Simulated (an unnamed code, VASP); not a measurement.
## LiPS3: VASP beside the unnamed code

```
Li P S
1.0
     4.37879   -4.47237   -0.06411
     4.37879    4.47237   -0.06411
    -4.40105    0.00000    4.44617
Li P S
2 2 6
Direct
  0.28927 0.28927 0.53901
  0.71073 0.71073 0.46099
  0.50000 0.00000 0.00000
  0.00000 0.50000 0.00000
  0.67477 0.32523 0.50000
  0.32523 0.67477 0.50000
  0.11858 0.11858 0.86932
  0.88142 0.88142 0.13068
  0.32588 0.67412 0.00000
  0.67412 0.32588 0.00000
```

Change from the starting cell: species swapped into the BaPbO3 type (C2/m, No. 12).

Alike in both runs: functional PBE; k mesh 3 × 3 × 3; occupations gaussian, width 0.15 eV; no spin polarisation.

The unnamed code relaxed the structure, and its values are those at the end. VASP's run is a single point on that final structure, the one shown.

```csv
,VASP,unnamed code
version,VASP 6.6.1,unnamed code
potentials or method,"VASP PAW PBE potentials, release 64 (Li_sv, P, S), cutoff 750 eV","scalar-relativistic, plane waves, PAW"
valence electrons in the cell,52,52
```

VASP gave:

| Item | Value |
| --- | --- |
| gap on the k mesh at the Fermi level (eV) | none |
| pressure (GPa) | -0.3 |
| rms of the force components (eV/Å) | 0.010 |

Problem. What did the unnamed code give for the same quantities?

Solution. gap on the k mesh at the Fermi level (eV): none; pressure (GPa): 0.0; rms of the force components (eV/Å): 0.012.

A gap of «none» marks a metal or a gap that the smearing closes.

The k mesh is coarse, so the values compare programs but aren't converged.

Time and hardware:

- unnamed code: 35 s of wall time on 1 thread of an Arm Neoverse V2, started by `dft run input.yaml --threads 1 --pin off --max-ram 2560MiB --backend cpu --events-out ev --progress --plain --runs-dir out`.

Each time is that of a single run on a host shared with other jobs, which can slow it. The unnamed code's time covers its whole relaxation, of 8 steps. The unnamed code was a development build. These times show the scale of the cost.
